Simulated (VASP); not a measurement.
Input of a VASP 6.6.1 run:

Contents of INCAR:

```
  ALGO = Normal
  EDIFF = 1E-6
  ENCUT = 500
  GGA = PE
  GGA_COMPAT = False
  ISIF = 2
  ISMEAR = 0
  LASPH = True
  LCHARG = False
  LREAL = False
  LWAVE = False
  NBANDS = 48
  NELM = 120
  PREC = Accurate
  SIGMA = 0.2
```

Contents of KPOINTS:

```
k-points
0
Gamma
  4 4 4
```

Contents of POSCAR:

```
Si2Mo5
1.0
    0.0000000000      4.2938275162      4.2938275162
    4.2938275162      0.0000000000      4.2938275162
    4.2938275162      4.2938275162      0.0000000000
Si Mo
2 5
Direct
    0.0000000000      0.0000000000      0.0000000000
    0.7500000000      0.7500000000      0.7500000000
    0.2500000000      0.2500000000      0.2500000000
    0.5996494170      0.5996494170      0.5996494170
    0.5996494170      0.5996494170      0.2010517489
    0.5996494170      0.2010517489      0.5996494170
    0.2010517489      0.5996494170      0.5996494170
```

Potentials or basis: VASP PAW PBE potentials, release 64 (Si, Mo_sv).

The run is started by

```sh
$ cat potpaw_PBE.64/Si/POTCAR potpaw_PBE.64/Mo_sv/POTCAR > POTCAR
$ mpirun -np 1 vasp_std > vasp.out
```

Problem. What does it give for the band gap on the k mesh?

Solution. Zero (bands 39 and 40 overlap by 0.63 eV).

Problem. What does it give for the pressure?

Solution. -0.1 GPa.

Problem. Estimate the largest force.

Solution. 0.108 eV/Å.

Forces in eV/Å, atoms in the order of the input:
```
Si   0.000  0.000  0.000
Si   0.000  0.000  0.000
Mo   0.000  0.000  0.000
Mo   0.062  0.062  0.062
Mo  -0.062 -0.062  0.062
Mo  -0.062  0.062 -0.062
Mo   0.062 -0.062 -0.062
```

The PBE single point behind this (7 atoms in its input) needed 2.9 min (wall time) on one MPI rank of Intel Xeon 8481C. The host was shared, so the time is rough.
